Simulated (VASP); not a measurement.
# Al (Im-3m) in VASP: single point with r2SCAN+rVV10

Aim: the single point of Al with r2SCAN+rVV10.

Everything below comes from runs of VASP 6.6.1. Logs are shortened: lines on timing, memory, paths and dates and some standing lists are left out, and cuts for length are marked.

## (1) The cell of the first run

Symmetry: Im-3m, No. 229, cubic system. Conventional cell: a = 3.214 Å, b = 3.214 Å, c = 3.214 Å, α = 90.00°, β = 90.00°, γ = 90.00°. Within 3.7 Å of Al (site symmetry m-3m) lie 14 Al at 2.78 to 3.21 Å.

This isn't the form of Al at room conditions, which is fcc.

## (2) Single point, r2SCAN+rVV10

POSCAR

```
Al
1.0
   -1.6070005753      1.6070005753      1.6070005753
    1.6070005753     -1.6070005753      1.6070005753
    1.6070005753      1.6070005753     -1.6070005753
Al
1
Direct
    0.0000000000      0.0000000000      0.0000000000
```

INCAR.step1

```
PREC = Accurate
ENCUT = 550
ISMEAR = 0
SIGMA = 0.1
LREAL = False
LASPH = True
NELM = 120
NBANDS = 8
GGA = PE
ALGO = Normal
EDIFF = 1E-5
LWAVE = True
LCHARG = False
GGA_COMPAT = False
```

INCAR.step2

```
PREC = Accurate
ENCUT = 550
EDIFF = 1E-6
ISMEAR = 0
SIGMA = 0.1
LREAL = False
LASPH = True
NELM = 120
ALGO = Normal
ISIF = 2
LWAVE = False
LCHARG = False
METAGGA = R2SCAN
LMIXTAU = True
LUSE_VDW = True
IVDW_NL = 2
BPARAM = 11.95
CPARAM = 0.0093
NBANDS = 8
ISTART = 1
GGA_COMPAT = False
```

KPOINTS

```
regular mesh
0
Gamma
  8 8 8
```

Potentials or basis: VASP PAW PBE potentials, release 64 (Al).

Run with:

```sh
> cat potpaw_PBE.64/Al/POTCAR > POTCAR
> cp INCAR.step1 INCAR
> mpirun -np 1 vasp_std > vasp.out
> cp INCAR.step2 INCAR
> mpirun -np 1 vasp_std > vasp.out
```

OUTCAR:

```text
PREC = Accurate
   ENCUT = 550
   EDIFF = 1E-6
   ISMEAR = 0
   LREAL = False
   LASPH = True
   NELM = 120
   ISIF = 2
   METAGGA = R2SCAN
   IVDW_NL = 2
   BPARAM = 11.95
   ISTART = 1

 ion  position               nearest neighbor table
   1  0.000  0.000  0.000-

  LATTYP: Found a body centered cubic cell.
 ALAT       =     3.2140011506

  Lattice vectors:

 A1 = (  -1.6070005753,   1.6070005753,   1.6070005753)
 A2 = (   1.6070005753,  -1.6070005753,   1.6070005753)
 A3 = (   1.6070005753,   1.6070005753,  -1.6070005753)

Analysis of symmetry for initial positions (statically):
=====================================================================
 Subroutine PRICEL returns:
 Original cell was already a primitive cell.

 Routine SETGRP: Setting up the symmetry group for a
 body centered cubic supercell.

 Subroutine GETGRP returns: Found 48 space group operations
 (whereof 48 operations were pure point group operations)
 out of a pool of 48 trial point group operations.

The static configuration has the point symmetry O_h .

Analysis of symmetry for dynamics (positions and initial velocities):
=====================================================================
 Subroutine PRICEL returns:
 Original cell was already a primitive cell.

 Routine SETGRP: Setting up the symmetry group for a
 body centered cubic supercell.

 Subroutine GETGRP returns: Found 48 space group operations
 (whereof 48 operations were pure point group operations)
 out of a pool of 48 trial point group operations.

The dynamic configuration has the point symmetry O_h .

 Subroutine INISYM returns: Found 48 space group operations
 (whereof 48 operations are pure point group operations),
 and found     1 'primitive' translations

----------------------------------------------------------------------------------------

                                     Primitive cell

  volume of cell :      16.6000

  direct lattice vectors                    reciprocal lattice vectors
    -1.607000575  1.607000575  1.607000575     0.000000000  0.311138657  0.311138657
     1.607000575 -1.607000575  1.607000575     0.311138657  0.000000000  0.311138657
     1.607000575  1.607000575 -1.607000575     0.311138657  0.311138657  0.000000000

  length of vectors
     2.783406644  2.783406644  2.783406644     0.440016508  0.440016508  0.440016508

  position of ions in fractional coordinates (direct lattice)
     0.000000000  0.000000000  0.000000000

  ion indices of the primitive-cell ions
   primitive index   ion index
                 1           1

----------------------------------------------------------------------------------------

 KPOINTS: regular mesh

Automatic generation of k-mesh.
 Grid dimensions read from file:
 generate k-points for:    8    8    8

 Generating k-lattice:

  Cartesian coordinates                     Fractional coordinates (reciprocal lattice)
     0.000000000  0.038892332  0.038892332     0.125000000  0.000000000  0.000000000
     0.038892332  0.000000000  0.038892332     0.000000000  0.125000000  0.000000000
     0.038892332  0.038892332  0.000000000     0.000000000  0.000000000  0.125000000

  Length of vectors
     0.055002063  0.055002063  0.055002063

  Shift w.r.t. Gamma in fractional coordinates (k-lattice)
     0.000000000  0.000000000  0.000000000

 Subroutine IBZKPT returns following result:
 ===========================================

 Found     29 irreducible k-points:

 Following reciprocal coordinates:
            Coordinates               Weight
  0.000000  0.000000  0.000000      1.000000
  0.125000  0.000000  0.000000     12.000000
  0.250000  0.000000  0.000000     12.000000
  0.375000  0.000000  0.000000     12.000000
  0.500000  0.000000  0.000000      6.000000
  0.125000  0.125000  0.000000     24.000000
[... 16 lines left out ...]
 -0.250000  0.250000  0.250000      6.000000
 -0.375000  0.375000  0.250000     24.000000
 [... further k-points ...]
   k-points           NKPTS =     29   k-points in BZ     NKDIM =     29   number of bands    NBANDS=      8
   number of dos      NEDOS =    301   number of ions     NIONS =      1
   total plane-waves  NPLWV =  13824
   dimension x,y,z NGX =    24 NGY =   24 NGZ =   24
   dimension x,y,z NGXF=    48 NGYF=   48 NGZF=   48
   ions per type =               1
   NGX,Y,Z   is equivalent  to a cutoff of  14.33, 14.33, 14.33 a.u.
   NGXF,Y,Z  is equivalent  to a cutoff of  28.67, 28.67, 28.67 a.u.
 SYSTEM =  unknown system
   PREC   = accura    normal or accurate (medium, high low for compatibility)
   ISTART =      1    job   : 0-new  1-cont  2-samecut
   ICHARG =      0    charge: 1-file 2-atom 10-const
   ISPIN  =      1    spin polarized calculation?
   LNONCOLLINEAR =      F non collinear calculations
   LSORBIT =      F    spin-orbit coupling
   LASPH  =      T    aspherical Exc in radial PAW
   ENCUT  =  550.0 eV  40.42 Ry    6.36 a.u.   5.32  5.32  5.32*2*pi/ulx,y,z
   NELM   =    120;   NELMIN=  2; NELMDL=  0     # of ELM steps
   EDIFF  = 0.1E-05   stopping-criterion for ELM
   LREAL  =      F    real-space projection
   EDIFFG = 0.1E-04   stopping-criterion for IOM
   NSW    =      0    number of steps for IOM
   IBRION =     -1    ionic relax: 0-MD 1-quasi-New 2-CG
   NFREE  =      0    steps in history (QN), initial steepest desc. (CG)
   ISIF   =      2    stress and relaxation
   ISYM   =      2    0-nonsym 1-usesym 2-fastsym
   POTIM  = 0.5000    time-step for ionic-motion
   TEBEG  =    0.0;   TEEND  =   0.0 temperature during run
   PSTRESS=    0.0 pullay stress
   NELECT =       3.0000    total number of electrons
   NUPDOWN=      -1.0000    fix difference up-down
   EMIN   =  10.00;   EMAX   =-10.00  energy-range for DOS
   EFERMI =   0.00;   METHOD = LEGACY
   ISMEAR =     0;   SIGMA  =   0.10  broadening in eV -4-tet -1-fermi 0-gaus
   EFERMI_NEDOS =   21; number of points for ismear=-14 and -15
   IALGO  =     38    algorithm
   IMIX   =      4    mixing-type and parameters
     AMIX     =   0.40;   BMIX     =  1.00
     AMIX_MAG =   1.60;   BMIX_MAG =  1.00
  volume/ion in A,a.u.               =      16.60       112.02
  Fermi-wavevector in a.u.,A,eV,Ry     =   0.925577  1.749087 11.656013  0.856693
  Thomas-Fermi vector in A             =   2.051446
   LORBIT       =      0    0 simple, 1 ext, 2 COOP (PROOUT), +10 PAW based schemes
   METAGGA = R2SCAN    functional components
   LHFCALC =     F    Hartree Fock is set to
   AEXX    =    0.0000 exact exchange contribution
   IVDW_NL    =     2    kernel type
   BPARAM     =11.9500
   IVDW    =     0    specifies the selected vdW correction
   LEPSILON=     F    determine dielectric tensor
   LRPA    =     F    only Hartree local field effects (RPA)
 non-spin polarized calculation
 Gauss-broadening in eV      SIGMA  =   0.10
  energy-cutoff  :      550.00
  volume of cell :       16.60
 maximum number of plane-waves:       496
 NGX is ok and might be reduce to    24

 number of electron       3.0000000 magnetization

 Free energy of the ion-electron system (eV)
  ---------------------------------------------------
  ext. energy  EPLUGINS =         0.00000000
  ---------------------------------------------------
  free energy    TOTEN  =        -6.51399430 eV

  energy without entropy =       -6.50658603  energy(sigma->0) =       -6.51029017

 E-fermi :   8.1175     XC(G=0): -10.9078

 val. band max:        7.8876108935   @ k =   0.5000   0.5000   0.3750
 cond. band min:       8.1264748162   @ k =  -0.3750   0.3750   0.1250
 fundamental gap:      0.2388639227
 Fermi energy:         8.1175060649

 k-point     1 :       0.0000    0.0000    0.0000
  band No.  band energies     occupation
      1      -3.8578      2.00000
      2      21.9593      0.00000
      3      21.9593      0.00000
      4      21.9593      0.00000
      5      23.7796      0.00000
      6      23.7796      0.00000
      7      23.7796      0.00000
      8      25.1761      0.00000

 k-point     2 :       0.1250    0.0000    0.0000
  band No.  band energies     occupation
      1      -3.3815      2.00000
      2      17.9307      0.00000
      3      20.0530      0.00000
      4      20.4386      0.00000
      5      22.1344      0.00000
      6      23.2284      0.00000
      7      25.0084      0.00000
      8      25.5416      0.00000

 k-point     3 :       0.2500    0.0000    0.0000
  band No.  band energies     occupation
      1      -1.9619      2.00000
      2      12.5185      0.00000
      3      18.2154      0.00000
      4      18.4064      0.00000
      5      20.1893      0.00000
      6      21.6544      0.00000
      7      26.6335      0.00000
      8      26.7519      0.00000

 k-point     4 :       0.3750    0.0000    0.0000
  band No.  band energies     occupation
      1       0.3724      2.00000
      2       7.6933      2.00000
      3      17.0790      0.00000
      4      17.1031      0.00000
      5      18.9647      0.00000
      6      20.5582      0.00000
      7      28.3690      0.00000
      8      29.1399      0.00000

 k-point     5 :       0.5000    0.0000    0.0000
  band No.  band energies     occupation
      1       3.2681      2.00000
      2       3.9609      2.00000
      3      16.6272      0.00000
      4      16.7327      0.00000
      5      18.5525      0.00000
      6      20.1648      0.00000
      7      29.8388      0.00000
      8      31.2710      0.00000

 k-point     6 :       0.1250    0.1250    0.0000
  band No.  band energies     occupation
      1      -2.4336      2.00000
      2      15.2219      0.00000
      3      15.7389      0.00000
      4      18.7866      0.00000
      5      22.5286      0.00000
      6      22.8468      0.00000
      7      26.0215      0.00000
      8      26.2968      0.00000

 k-point     7 :       0.2500    0.1250    0.0000
  band No.  band energies     occupation
      1      -0.5562      2.00000
      2      10.3200      0.00000
      3      13.8245      0.00000
      4      17.2529      0.00000
      5      21.2079      0.00000
      6      23.6101      0.00000
      7      25.7250      0.00000
      8      29.5849      0.00000
[... 133 lines left out ...]
 k-point    20 :      -0.3750    0.5000    0.1250
  band No.  band energies     occupation
      1       3.1133      2.00000
      2       6.7811      2.00000
      3      10.3803      0.00000
      4      17.7049      0.00000
      5      20.3375      0.00000
      6      21.5321      0.00000
      7      24.3430      0.00000
      8      28.8041      0.00000

 k-point    21 :      -0.3750   -0.3750    0.1250
  band No.  band energies     occupation
      1       5.9386      2.00000
      2       5.9386      2.00000
      3       7.1724      2.00000
      4      19.8405      0.00000
      5      20.3024      0.00000
      6      20.3024      0.00000
      7      22.2484      0.00000
      8      33.1190      0.00000

 k-point    22 :       0.2500    0.2500    0.2500
  band No.  band energies     occupation
      1       6.8262      2.00000
      2       6.8262      2.00000
      3       6.8262      2.00000
      4       8.7140      0.00000
      5      31.0830      0.00000
      6      31.0830      0.00000
      7      32.3671      0.00000
      8      32.3671      0.00000

 k-point    23 :      -0.2500    0.2500    0.2500
  band No.  band energies     occupation
      1      -0.0898      2.00000
      2      13.2991      0.00000
      3      13.2991      0.00000
      4      14.7793      0.00000
      5      16.7059      0.00000
      6      25.6562      0.00000
      7      27.0230      0.00000
      8      28.1041      0.00000

 k-point    24 :      -0.3750    0.3750    0.2500
  band No.  band energies     occupation
      1       2.2140      2.00000
      2       9.3844      0.00000
      3      12.0450      0.00000
      4      14.2314      0.00000
      5      17.1143      0.00000
      6      23.3613      0.00000
      7      25.4642      0.00000
      8      28.7153      0.00000

 [... further k-points ...]

------------------------ aborting loop because EDIFF is reached ----------------------------------------

  FORCE on cell =-STRESS in cart. coord.  units (eV):
  Direction    XX          YY          ZZ          XY          YZ          ZX
  --------------------------------------------------------------------------------------
  -------------------------------------------------------------------------------------
  Total       -0.2419886     -0.2419886     -0.2419886      0.0000000      0.0000000      0.0000000
  in kB      -23.3559396    -23.3559396    -23.3559396      0.0000000      0.0000000      0.0000000
  external PRESSURE =     -23.3559396 kB  Pullay stress =       0.0000000 kB

 VOLUME and BASIS-vectors are now :
 -----------------------------------------------------------------------------
  energy-cutoff  :      550.00
  volume of cell :       16.60
      direct lattice vectors                 reciprocal lattice vectors
    -1.607000575  1.607000575  1.607000575     0.000000000  0.311138657  0.311138657
     1.607000575 -1.607000575  1.607000575     0.311138657  0.000000000  0.311138657
     1.607000575  1.607000575 -1.607000575     0.311138657  0.311138657  0.000000000

 POSITION                                       TOTAL-FORCE (eV/Angst)
 -----------------------------------------------------------------------------------
      0.00000      0.00000      0.00000         0.000000     -0.000000      0.000000
 -----------------------------------------------------------------------------------
    total drift:                               -0.000000     -0.000000     -0.000000

  FREE ENERGIE OF THE ION-ELECTRON SYSTEM (eV)
  ---------------------------------------------------
  free  energy   TOTEN  =        -6.5139942994 eV

  energy  without entropy=       -6.5065860313  energy(sigma->0) =       -6.51029017
```

Run time: 27 s. Hardware: 1 thread of Intel Xeon 8481C, shared host; peak memory 0.2 GiB.

Results:

```
Free energy            : -6.5140 eV
Pressure               : -2.3 GPa
Band gap on the k mesh : zero (an odd number of electrons rules out a gap without spin polarisation)
```

Caveat: the PAW data sets were made with another functional, which shifts forces and pressure a little.

The gap in the log of VASP goes by the Fermi energy; the results here count the filled bands.